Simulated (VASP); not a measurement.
# C (Pm-3m) in VASP: single point with LDA

Aim: the single point of C with LDA.

Everything below comes from runs of VASP 6.6.1. Logs are shortened: lines on timing, memory, paths and dates and some standing lists are left out, and cuts for length are marked.

## (1) The cell of the first run

It takes space group Pm-3m (No. 221, cubic). The conventional cell has a = 3.235 Å, b = 3.235 Å, c = 3.235 Å, α = 90.00°, β = 90.00°, γ = 90.00°. Within 4.3 Å of C (site symmetry m-3m) lie 6 C at 3.23 Å.

## (2) Single point, LDA

File INCAR:

```
SYSTEM = C
PREC = Accurate ; ENCUT = 600
EDIFF = 1E-6 ; ISMEAR = 1
SIGMA = 0.1 ; LREAL = .False.
LASPH = .True. ; NELM = 120
ALGO = Normal ; ISIF = 2
LWAVE = .False. ; LCHARG = .False.
GGA = CA ; NBANDS = 8
GGA_COMPAT = .False.
```

File KPOINTS:

```
Automatic mesh
0
Gamma
  7 7 7
  0 0 0
```

File POSCAR:

```
C
1.0
    3.2345770000      0.0000000000      0.0000000000
    0.0000000000      3.2345770000      0.0000000000
    0.0000000000      0.0000000000      3.2345770000
C
1
Direct
    0.5000000000      0.5000000000      0.5000000000
```

Potentials or basis: VASP PAW LDA potentials, release 64 (C).

Started as:

```console
cat potpaw_LDA.64/C/POTCAR > POTCAR
mpirun -np 1 vasp_std > vasp.out
```

OUTCAR:

```text
SYSTEM = C
   PREC = Accurate
   ENCUT = 600
   EDIFF = 1E-6
   ISMEAR = 1
   LREAL = .False.
   LASPH = .True.
   NELM = 120
   ISIF = 2
   GGA = CA

 ion  position               nearest neighbor table
   1  0.500  0.500  0.500-

  LATTYP: Found a simple cubic cell.
 ALAT       =     3.2345770000

  Lattice vectors:

 A1 = (   3.2345770000,   0.0000000000,   0.0000000000)
 A2 = (   0.0000000000,   3.2345770000,   0.0000000000)
 A3 = (   0.0000000000,   0.0000000000,   3.2345770000)

Analysis of symmetry for initial positions (statically):
=====================================================================
 Subroutine PRICEL returns:
 Original cell was already a primitive cell.

 Routine SETGRP: Setting up the symmetry group for a
 simple cubic supercell.

 Subroutine GETGRP returns: Found 48 space group operations
 (whereof 48 operations were pure point group operations)
 out of a pool of 48 trial point group operations.

The static configuration has the point symmetry O_h .

Analysis of symmetry for dynamics (positions and initial velocities):
=====================================================================
 Subroutine PRICEL returns:
 Original cell was already a primitive cell.

 Routine SETGRP: Setting up the symmetry group for a
 simple cubic supercell.

 Subroutine GETGRP returns: Found 48 space group operations
 (whereof 48 operations were pure point group operations)
 out of a pool of 48 trial point group operations.

The dynamic configuration has the point symmetry O_h .

 Subroutine INISYM returns: Found 48 space group operations
 (whereof 48 operations are pure point group operations),
 and found     1 'primitive' translations

----------------------------------------------------------------------------------------

                                     Primitive cell

  volume of cell :      33.8417

  direct lattice vectors                    reciprocal lattice vectors
     3.234577000  0.000000000  0.000000000     0.309159436  0.000000000  0.000000000
     0.000000000  3.234577000  0.000000000     0.000000000  0.309159436  0.000000000
     0.000000000  0.000000000  3.234577000     0.000000000  0.000000000  0.309159436

  length of vectors
     3.234577000  3.234577000  3.234577000     0.309159436  0.309159436  0.309159436

  position of ions in fractional coordinates (direct lattice)
     0.500000000  0.500000000  0.500000000

  ion indices of the primitive-cell ions
   primitive index   ion index
                 1           1

----------------------------------------------------------------------------------------

 KPOINTS: Automatic mesh

Automatic generation of k-mesh.
 Grid dimensions read from file:
 generate k-points for:    7    7    7

 Generating k-lattice:

  Cartesian coordinates                     Fractional coordinates (reciprocal lattice)
     0.044165634  0.000000000  0.000000000     0.142857143  0.000000000  0.000000000
     0.000000000  0.044165634  0.000000000     0.000000000  0.142857143  0.000000000
     0.000000000  0.000000000  0.044165634     0.000000000  0.000000000  0.142857143

  Length of vectors
     0.044165634  0.044165634  0.044165634

  Shift w.r.t. Gamma in fractional coordinates (k-lattice)
     0.000000000  0.000000000  0.000000000

 Subroutine IBZKPT returns following result:
 ===========================================

 Found     20 irreducible k-points:

 Following reciprocal coordinates:
            Coordinates               Weight
  0.000000  0.000000  0.000000      1.000000
  0.142857  0.000000  0.000000      6.000000
  0.285714  0.000000  0.000000      6.000000
  0.428571  0.000000  0.000000      6.000000
  0.142857  0.142857  0.000000     12.000000
  0.285714  0.142857  0.000000     24.000000
[... 12 lines left out ...]
  0.428571  0.428571  0.285714     24.000000
  0.428571  0.428571  0.428571      8.000000
   k-points           NKPTS =     20   k-points in BZ     NKDIM =     20   number of bands    NBANDS=      8
   number of dos      NEDOS =    301   number of ions     NIONS =      1
   total plane-waves  NPLWV =  21952
   dimension x,y,z NGX =    28 NGY =   28 NGZ =   28
   dimension x,y,z NGXF=    56 NGYF=   56 NGZF=   56
   ions per type =               1
   NGX,Y,Z   is equivalent  to a cutoff of  14.39, 14.39, 14.39 a.u.
   NGXF,Y,Z  is equivalent  to a cutoff of  28.78, 28.78, 28.78 a.u.
 SYSTEM =  C
   PREC   = accura    normal or accurate (medium, high low for compatibility)
   ISTART =      0    job   : 0-new  1-cont  2-samecut
   ICHARG =      2    charge: 1-file 2-atom 10-const
   ISPIN  =      1    spin polarized calculation?
   LNONCOLLINEAR =      F non collinear calculations
   LSORBIT =      F    spin-orbit coupling
   LASPH  =      T    aspherical Exc in radial PAW
   ENCUT  =  600.0 eV  44.10 Ry    6.64 a.u.   6.46  6.46  6.46*2*pi/ulx,y,z
   NELM   =    120;   NELMIN=  2; NELMDL= -5     # of ELM steps
   EDIFF  = 0.1E-05   stopping-criterion for ELM
   LREAL  =      F    real-space projection
   EDIFFG = 0.1E-04   stopping-criterion for IOM
   NSW    =      0    number of steps for IOM
   IBRION =     -1    ionic relax: 0-MD 1-quasi-New 2-CG
   NFREE  =      0    steps in history (QN), initial steepest desc. (CG)
   ISIF   =      2    stress and relaxation
   ISYM   =      2    0-nonsym 1-usesym 2-fastsym
   POTIM  = 0.5000    time-step for ionic-motion
   TEBEG  =    0.0;   TEEND  =   0.0 temperature during run
   PSTRESS=    0.0 pullay stress
   NELECT =       4.0000    total number of electrons
   NUPDOWN=      -1.0000    fix difference up-down
   EMIN   =  10.00;   EMAX   =-10.00  energy-range for DOS
   EFERMI =   0.00;   METHOD = LEGACY
   ISMEAR =     1;   SIGMA  =   0.10  broadening in eV -4-tet -1-fermi 0-gaus
   EFERMI_NEDOS =   21; number of points for ismear=-14 and -15
   IALGO  =     38    algorithm
   IMIX   =      4    mixing-type and parameters
     AMIX     =   0.40;   BMIX     =  1.00
     AMIX_MAG =   1.60;   BMIX_MAG =  1.00
  volume/ion in A,a.u.               =      33.84       228.38
  Fermi-wavevector in a.u.,A,eV,Ry     =   0.803423  1.518248  8.782394  0.645488
  Thomas-Fermi vector in A             =   1.911287
   LORBIT       =      0    0 simple, 1 ext, 2 COOP (PROOUT), +10 PAW based schemes
   GGA     = CA    functional components
   LHFCALC =     F    Hartree Fock is set to
   AEXX    =    0.0000 exact exchange contribution
   IVDW    =     0    specifies the selected vdW correction
   LEPSILON=     F    determine dielectric tensor
   LRPA    =     F    only Hartree local field effects (RPA)
 non-spin polarized calculation
 Methfessel and Paxton  Order N= 1 SIGMA  =   0.10
  energy-cutoff  :      600.00
  volume of cell :       33.84
 maximum number of plane-waves:      1145
 NGX is ok and might be reduce to    28
   NGX = 13   NGY = 13   NGZ = 13

 number of electron       4.0000000 magnetization

 Free energy of the ion-electron system (eV)
  ---------------------------------------------------
  ext. energy  EPLUGINS =         0.00000000
  ---------------------------------------------------
  free energy    TOTEN  =        -1.91698473 eV

  energy without entropy =       -1.91844755  energy(sigma->0) =       -1.91747234

 E-fermi :  -3.4717     XC(G=0):  -6.6993

 val. band max:       -3.5223224472   @ k =   0.2857   0.2857   0.0000
 cond. band min:      -3.4336970176   @ k =   0.2857   0.2857   0.1429
 fundamental gap:      0.0886254296
 Fermi energy:        -3.4716515678

 k-point     1 :       0.0000    0.0000    0.0000
  band No.  band energies     occupation
      1     -12.2758      2.00000
      2      -2.0468     -0.00000
      3      -2.0468     -0.00000
      4      -2.0468     -0.00000
      5       3.4113      0.00000
      6       9.7193      0.00000
      7       9.7193      0.00000
      8      15.7867      0.00000

 k-point     2 :       0.1429    0.0000    0.0000
  band No.  band energies     occupation
      1     -12.1576      2.00000
      2      -2.6319     -0.00000
      3      -1.9993     -0.00000
      4      -1.9993     -0.00000
      5       3.8398      0.00000
      6       9.7167      0.00000
      7       9.9793      0.00000
      8      15.4268      0.00000

 k-point     3 :       0.2857    0.0000    0.0000
  band No.  band energies     occupation
      1     -11.8640      2.00000
      2      -3.7659      2.00026
      3      -1.8895     -0.00000
      4      -1.8895     -0.00000
      5       4.8018      0.00000
      6       9.0203      0.00000
      7      10.7211      0.00000
      8      14.5919      0.00000

 k-point     4 :       0.4286    0.0000    0.0000
  band No.  band energies     occupation
      1     -11.5917      2.00000
      2      -4.5879      2.00000
      3      -1.7983     -0.00000
      4      -1.7983     -0.00000
      5       5.9992      0.00000
      6       7.6775      0.00000
      7      11.6809      0.00000
      8      13.9459      0.00000

 k-point     5 :       0.1429    0.1429    0.0000
  band No.  band energies     occupation
      1     -12.0414      2.00000
      2      -2.6410     -0.00000
      3      -2.4810     -0.00000
      4      -1.9530     -0.00000
      5       4.2104      0.00000
      6       9.9369      0.00000
      7       9.9817      0.00000
      8      14.1729      0.00000
[... 133 lines left out ...]
 k-point    18 :       0.4286    0.2857    0.2857
  band No.  band energies     occupation
      1     -10.8934      2.00000
      2      -3.8240      2.00001
      3      -3.0027     -0.00000
      4      -2.8871     -0.00000
      5       5.8859      0.00000
      6       8.8086      0.00000
      7       8.8254      0.00000
      8      13.0777      0.00000

 k-point    19 :       0.4286    0.4286    0.2857
  band No.  band energies     occupation
      1     -10.6769      2.00000
      2      -3.6156      2.06049
      3      -3.5844      2.06761
      4      -2.7875     -0.00000
      5       5.8943      0.00000
      6       8.3900      0.00000
      7       8.5144      0.00000
      8      12.5612      0.00000

 k-point    20 :       0.4286    0.4286    0.4286
  band No.  band energies     occupation
      1     -10.4722      2.00000
      2      -3.4289      0.34425
      3      -3.3944      0.03452
      4      -3.3944      0.03452
      5       6.7496      0.00000
      6       7.6995      0.00000
      7       7.6995      0.00000
      8      10.6453      0.00000

------------------------ aborting loop because EDIFF is reached ----------------------------------------

  FORCE on cell =-STRESS in cart. coord.  units (eV):
  Direction    XX          YY          ZZ          XY          YZ          ZX
  --------------------------------------------------------------------------------------
  -------------------------------------------------------------------------------------
  Total       -2.4104931     -2.4104931     -2.4104931      0.0000000      0.0000000      0.0000000
  in kB     -114.1205870   -114.1205870   -114.1205870      0.0000000      0.0000000      0.0000000
  external PRESSURE =    -114.1205870 kB  Pullay stress =       0.0000000 kB

 VOLUME and BASIS-vectors are now :
 -----------------------------------------------------------------------------
  energy-cutoff  :      600.00
  volume of cell :       33.84
      direct lattice vectors                 reciprocal lattice vectors
     3.234577000  0.000000000  0.000000000     0.309159436  0.000000000  0.000000000
     0.000000000  3.234577000  0.000000000     0.000000000  0.309159436  0.000000000
     0.000000000  0.000000000  3.234577000     0.000000000  0.000000000  0.309159436

 POSITION                                       TOTAL-FORCE (eV/Angst)
 -----------------------------------------------------------------------------------
      1.61729      1.61729      1.61729         0.000000      0.000000      0.000000
 -----------------------------------------------------------------------------------
    total drift:                                0.000000      0.000000      0.000000

  FREE ENERGIE OF THE ION-ELECTRON SYSTEM (eV)
  ---------------------------------------------------
  free  energy   TOTEN  =        -1.9169847299 eV

  energy  without entropy=       -1.9184475510  energy(sigma->0) =       -1.91747234
```

Run time: 5.3 s. Hardware: 1 thread of Intel Xeon 8259CL, shared host; peak memory 0.13 GiB.

Results:

| Quantity | Value |
| --- | --- |
| Free energy | -1.9170 eV |
| Pressure | -11.4 GPa |
| Band gap on the k mesh | zero (band 2 reaches -2.05 eV, above the bottom of band 3 at -3.89 eV) |
